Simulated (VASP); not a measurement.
# Rb (Im-3m) in VASP: single point with LDA

Aim: the single point of Rb with LDA.

All numbers are computed with VASP 6.6.1; they aren't measurements. Logs are shortened: lines on timing, memory, paths and dates and some standing lists are left out, and cuts for length are marked.

### Step 1. The cell of the first run

It takes space group Im-3m (No. 229, cubic). Conventional cell: a = 5.370 Å, b = 5.370 Å, c = 5.370 Å, α = 90.00°, β = 90.00°, γ = 90.00°.

### Step 2. Single point, LDA

Input file INCAR:

```
SYSTEM = Rb
  PREC = Accurate
  ENCUT = 500
  EDIFF = 1E-6
  ISMEAR = 1
  SIGMA = 0.1
  LREAL = .FALSE.
  LASPH = .TRUE.
  NELM = 120
  ALGO = Normal
  ISIF = 2
  LWAVE = .FALSE.
  LCHARG = .TRUE.
  LELF = .TRUE.
  LVHAR = .TRUE.
  NBANDS = 10
  GGA_COMPAT = .FALSE.
```

Input file KPOINTS:

```
regular mesh
0
G
  5 5 5
  0 0 0
```

Input file POSCAR:

```
Rb
1.0
    4.6509529807     -0.0000000258     -0.0000000446
   -1.5503176360      4.3849605308     -0.0000000446
   -1.5503176360     -2.1924802010      3.7974872514
Rb
1
Direct
    0.0000000000      0.0000000000      0.0000000000
```

Potentials or basis: VASP PAW LDA potentials, release 64 (Rb_sv).

Command:

```
$ cat potpaw_LDA.64/Rb_sv/POTCAR > POTCAR
$ mpirun -np 1 vasp_std > vasp.out
```

OUTCAR:

```text
SYSTEM = Rb
   PREC = Accurate
   ENCUT = 500
   EDIFF = 1E-6
   ISMEAR = 1
   LREAL = .FALSE.
   LASPH = .TRUE.
   NELM = 120
   ISIF = 2

 ion  position               nearest neighbor table
   1  0.000  0.000  0.000-

  LATTYP: Found a body centered cubic cell.
 ALAT       =     5.3704579108

  Lattice vectors:

 A1 = (   4.6509529807,  -0.0000000258,  -0.0000000446)
 A2 = (  -1.5503176360,   4.3849605308,  -0.0000000446)
 A3 = (  -1.5503176360,  -2.1924802010,   3.7974872514)

Analysis of symmetry for initial positions (statically):
=====================================================================
 Subroutine PRICEL returns:
 Original cell was already a primitive cell.

 Routine SETGRP: Setting up the symmetry group for a
 body centered cubic supercell.

 Subroutine GETGRP returns: Found 48 space group operations
 (whereof 48 operations were pure point group operations)
 out of a pool of 48 trial point group operations.

The static configuration has the point symmetry O_h .

Analysis of symmetry for dynamics (positions and initial velocities):
=====================================================================
 Subroutine PRICEL returns:
 Original cell was already a primitive cell.

 Routine SETGRP: Setting up the symmetry group for a
 body centered cubic supercell.

 Subroutine GETGRP returns: Found 48 space group operations
 (whereof 48 operations were pure point group operations)
 out of a pool of 48 trial point group operations.

The dynamic configuration has the point symmetry O_h .

 Subroutine INISYM returns: Found 48 space group operations
 (whereof 48 operations are pure point group operations),
 and found     1 'primitive' translations

----------------------------------------------------------------------------------------

                                     Primitive cell

  volume of cell :      77.4469

  direct lattice vectors                    reciprocal lattice vectors
     4.650952981 -0.000000026 -0.000000045     0.215009701  0.076017409  0.131666010
    -1.550317636  4.384960531 -0.000000045     0.000000003  0.228052226  0.131666010
    -1.550317636 -2.192480201  3.797487251     0.000000003  0.000000004  0.263332026

  length of vectors
     4.650952981  4.650952981  4.650952981     0.263332026  0.263332026  0.263332026

  position of ions in fractional coordinates (direct lattice)
     0.000000000  0.000000000  0.000000000

  ion indices of the primitive-cell ions
   primitive index   ion index
                 1           1

----------------------------------------------------------------------------------------

 KPOINTS: regular mesh

Automatic generation of k-mesh.
 Grid dimensions read from file:
 generate k-points for:    5    5    5

 Generating k-lattice:

  Cartesian coordinates                     Fractional coordinates (reciprocal lattice)
     0.043001940  0.015203482  0.026333202     0.200000000  0.000000000  0.000000000
     0.000000001  0.045610445  0.026333202    -0.000000000  0.200000000  0.000000000
     0.000000001  0.000000001  0.052666405    -0.000000000 -0.000000000  0.200000000

  Length of vectors
     0.052666405  0.052666405  0.052666405

  Shift w.r.t. Gamma in fractional coordinates (k-lattice)
     0.000000000  0.000000000  0.000000000

 Subroutine IBZKPT returns following result:
 ===========================================

 Found     10 irreducible k-points:

 Following reciprocal coordinates:
            Coordinates               Weight
  0.000000  0.000000  0.000000      1.000000
  0.200000  0.000000  0.000000     12.000000
  0.400000  0.000000  0.000000     12.000000
  0.200000  0.200000  0.000000     24.000000
  0.400000  0.200000  0.000000     24.000000
  0.200000  0.200000  0.200000      8.000000
 -0.200000  0.200000  0.200000      6.000000
 -0.400000  0.400000  0.200000     24.000000
 -0.400000 -0.400000  0.200000      8.000000
 -0.400000  0.400000  0.400000      6.000000
   k-points           NKPTS =     10   k-points in BZ     NKDIM =     10   number of bands    NBANDS=     10
   number of dos      NEDOS =    301   number of ions     NIONS =      1
   total plane-waves  NPLWV =  46656
   dimension x,y,z NGX =    36 NGY =   36 NGZ =   36
   dimension x,y,z NGXF=    72 NGYF=   72 NGZF=   72
   ions per type =               1
   NGX,Y,Z   is equivalent  to a cutoff of  12.87, 12.87, 12.87 a.u.
   NGXF,Y,Z  is equivalent  to a cutoff of  25.74, 25.74, 25.74 a.u.
 SYSTEM =  Rb
   PREC   = accura    normal or accurate (medium, high low for compatibility)
   ISTART =      0    job   : 0-new  1-cont  2-samecut
   ICHARG =      2    charge: 1-file 2-atom 10-const
   ISPIN  =      1    spin polarized calculation?
   LNONCOLLINEAR =      F non collinear calculations
   LSORBIT =      F    spin-orbit coupling
   LASPH  =      T    aspherical Exc in radial PAW
   ENCUT  =  500.0 eV  36.75 Ry    6.06 a.u.   8.48  8.48  8.48*2*pi/ulx,y,z
   NELM   =    120;   NELMIN=  2; NELMDL= -5     # of ELM steps
   EDIFF  = 0.1E-05   stopping-criterion for ELM
   LREAL  =      F    real-space projection
   EDIFFG = 0.1E-04   stopping-criterion for IOM
   NSW    =      0    number of steps for IOM
   IBRION =     -1    ionic relax: 0-MD 1-quasi-New 2-CG
   NFREE  =      0    steps in history (QN), initial steepest desc. (CG)
   ISIF   =      2    stress and relaxation
   ISYM   =      2    0-nonsym 1-usesym 2-fastsym
   POTIM  = 0.5000    time-step for ionic-motion
   TEBEG  =    0.0;   TEEND  =   0.0 temperature during run
   PSTRESS=    0.0 pullay stress
   NELECT =       9.0000    total number of electrons
   NUPDOWN=      -1.0000    fix difference up-down
   EMIN   =  10.00;   EMAX   =-10.00  energy-range for DOS
   EFERMI =   0.00;   METHOD = LEGACY
   ISMEAR =     1;   SIGMA  =   0.10  broadening in eV -4-tet -1-fermi 0-gaus
   EFERMI_NEDOS =   21; number of points for ismear=-14 and -15
   IALGO  =     38    algorithm
   IMIX   =      4    mixing-type and parameters
     AMIX     =   0.40;   BMIX     =  1.00
     AMIX_MAG =   1.60;   BMIX_MAG =  1.00
  volume/ion in A,a.u.               =      77.45       522.64
  Fermi-wavevector in a.u.,A,eV,Ry     =   0.798891  1.509686  8.683609  0.638227
  Thomas-Fermi vector in A             =   1.905890
   LORBIT       =      0    0 simple, 1 ext, 2 COOP (PROOUT), +10 PAW based schemes
   GGA     = CA    functional components
   LHFCALC =     F    Hartree Fock is set to
   AEXX    =    0.0000 exact exchange contribution
   IVDW    =     0    specifies the selected vdW correction
   LEPSILON=     F    determine dielectric tensor
   LRPA    =     F    only Hartree local field effects (RPA)
 non-spin polarized calculation
 Methfessel and Paxton  Order N= 1 SIGMA  =   0.10
  energy-cutoff  :      500.00
  volume of cell :       77.45
 maximum number of plane-waves:      1978
 NGX is ok and might be reduce to    36

 number of electron       9.0000000 magnetization

 Free energy of the ion-electron system (eV)
  ---------------------------------------------------
  ext. energy  EPLUGINS =         0.00000000
  ---------------------------------------------------
  free energy    TOTEN  =        -1.06305912 eV

  energy without entropy =       -1.05845185  energy(sigma->0) =       -1.06152336

 E-fermi :   0.2438     XC(G=0):  -6.1047

 val. band max:       -0.1763879637   @ k =   0.4000   0.0000   0.0000
 cond. band min:       0.2666086784   @ k =  -0.4000   0.4000   0.2000
 fundamental gap:      0.4429966421
 Fermi energy:         0.2438086915

 k-point     1 :       0.0000    0.0000    0.0000
  band No.  band energies     occupation
      1     -28.5517      2.00000
      2     -12.6295      2.00000
      3     -12.6295      2.00000
      4     -12.6295      2.00000
      5      -2.0396      2.00000
      6       3.8864      0.00000
      7       3.8864      0.00000
      8       3.8864      0.00000
      9       4.9859      0.00000
     10       4.9859      0.00000

 k-point     2 :       0.2000    0.0000    0.0000
  band No.  band energies     occupation
      1     -28.5484      2.00000
      2     -12.6902      2.00000
      3     -12.6489      2.00000
      4     -12.6297      2.00000
      5      -1.5031      2.00000
      6       3.0706      0.00000
      7       3.3578      0.00000
      8       4.4124      0.00000
      9       4.7130      0.00000
     10       4.9111      0.00000

 k-point     3 :       0.4000    0.0000    0.0000
  band No.  band energies     occupation
      1     -28.5432      2.00000
      2     -12.7847      2.00000
      3     -12.6798      2.00000
      4     -12.6300      2.00000
      5      -0.1764      2.00000
      6       1.6083     -0.00000
      7       2.7881      0.00000
      8       4.7795      0.00000
      9       5.2643      0.00000
     10       5.8907      0.00000

 k-point     4 :       0.2000    0.2000    0.0000
  band No.  band energies     occupation
      1     -28.5442      2.00000
      2     -12.7532      2.00000
      3     -12.6755      2.00000
      4     -12.6428      2.00000
      5      -0.5428      2.00000
      6       2.2161     -0.00000
      7       2.6347      0.00000
      8       4.6239      0.00000
      9       4.9987      0.00000
     10       5.5298      0.00000

 k-point     5 :       0.4000    0.2000    0.0000
  band No.  band energies     occupation
      1     -28.5415      2.00000
      2     -12.7792      2.00000
      3     -12.7082      2.00000
      4     -12.6464      2.00000
      5       0.7511     -0.00000
      6       1.2044     -0.00000
      7       2.2290     -0.00000
      8       4.3959      0.00000
      9       5.4501      0.00000
     10       5.4848      0.00000

 k-point     6 :       0.2000    0.2000    0.2000
  band No.  band energies     occupation
      1     -28.5421      2.00000
      2     -12.7571      2.00000
      3     -12.6856      2.00000
      4     -12.6856      2.00000
      5       0.6849     -0.00000
      6       1.8056     -0.00000
      7       1.8056     -0.00000
      8       3.8193      0.00000
      9       5.6393      0.00000
     10       5.6393      0.00000

 k-point     7 :      -0.2000    0.2000    0.2000
  band No.  band energies     occupation
      1     -28.5454      2.00000
      2     -12.6986      2.00000
      3     -12.6693      2.00000
      4     -12.6693      2.00000
      5      -0.9981      2.00000
      6       3.0009      0.00000
      7       3.3863      0.00000
      8       3.3863      0.00000
      9       4.5348      0.00000
     10       5.5378      0.00000

 k-point     8 :      -0.4000    0.4000    0.2000
  band No.  band energies     occupation
      1     -28.5406      2.00000
      2     -12.7697      2.00000
      3     -12.7020      2.00000
      4     -12.6731      2.00000
      5       0.2666      0.62500
      6       1.7035     -0.00000
      7       3.1134      0.00000
      8       3.3674      0.00000
      9       4.8369      0.00000
     10       5.7977      0.00000

 k-point     9 :      -0.4000   -0.4000    0.2000
  band No.  band energies     occupation
      1     -28.5384      2.00000
      2     -12.7535      2.00000
      3     -12.7535      2.00000
      4     -12.6826      2.00000
      5       1.3416     -0.00000
      6       1.3416     -0.00000
      7       2.0270     -0.00000
      8       4.3475      0.00000
      9       4.3475      0.00000
     10       5.5759      0.00000

 k-point    10 :      -0.4000    0.4000    0.4000
  band No.  band energies     occupation
      1     -28.5364      2.00000
      2     -12.7484      2.00000
      3     -12.7375      2.00000
      4     -12.7375      2.00000
      5       1.0641     -0.00000
      6       1.5073     -0.00000
      7       3.5232      0.00000
      8       3.6456      0.00000
      9       3.6456      0.00000
     10       6.0869      0.00000

------------------------ aborting loop because EDIFF is reached ----------------------------------------

  FORCE on cell =-STRESS in cart. coord.  units (eV):
  Direction    XX          YY          ZZ          XY          YZ          ZX
  --------------------------------------------------------------------------------------
  -------------------------------------------------------------------------------------
  Total       -0.0101112     -0.0101112     -0.0101112      0.0000000     -0.0000000      0.0000000
  in kB       -0.2091757     -0.2091757     -0.2091757      0.0000000     -0.0000000      0.0000000
  external PRESSURE =      -0.2091757 kB  Pullay stress =       0.0000000 kB

 VOLUME and BASIS-vectors are now :
 -----------------------------------------------------------------------------
  energy-cutoff  :      500.00
  volume of cell :       77.45
      direct lattice vectors                 reciprocal lattice vectors
     4.650952981 -0.000000026 -0.000000045     0.215009701  0.076017409  0.131666010
    -1.550317636  4.384960531 -0.000000045     0.000000003  0.228052226  0.131666010
    -1.550317636 -2.192480201  3.797487251     0.000000003  0.000000004  0.263332026

 POSITION                                       TOTAL-FORCE (eV/Angst)
 -----------------------------------------------------------------------------------
      0.00000      0.00000      0.00000         0.000000     -0.000000      0.000000
 -----------------------------------------------------------------------------------
    total drift:                                0.000000      0.000000      0.000000

  FREE ENERGIE OF THE ION-ELECTRON SYSTEM (eV)
  ---------------------------------------------------
  free  energy   TOTEN  =        -1.0630591154 eV

  energy  without entropy=       -1.0584518490  energy(sigma->0) =       -1.06152336
```

Run time: 4.8 s. Hardware: 1 thread of Intel Xeon 8481C, shared host; peak memory 0.16 GiB.

Results:

- Free energy: -1.0631 eV
- Pressure: 0.0 GPa
- Band gap on the k mesh: zero (an odd number of electrons rules out a gap without spin polarisation)

The gap in the log of VASP goes by the Fermi energy; the results here count the filled bands.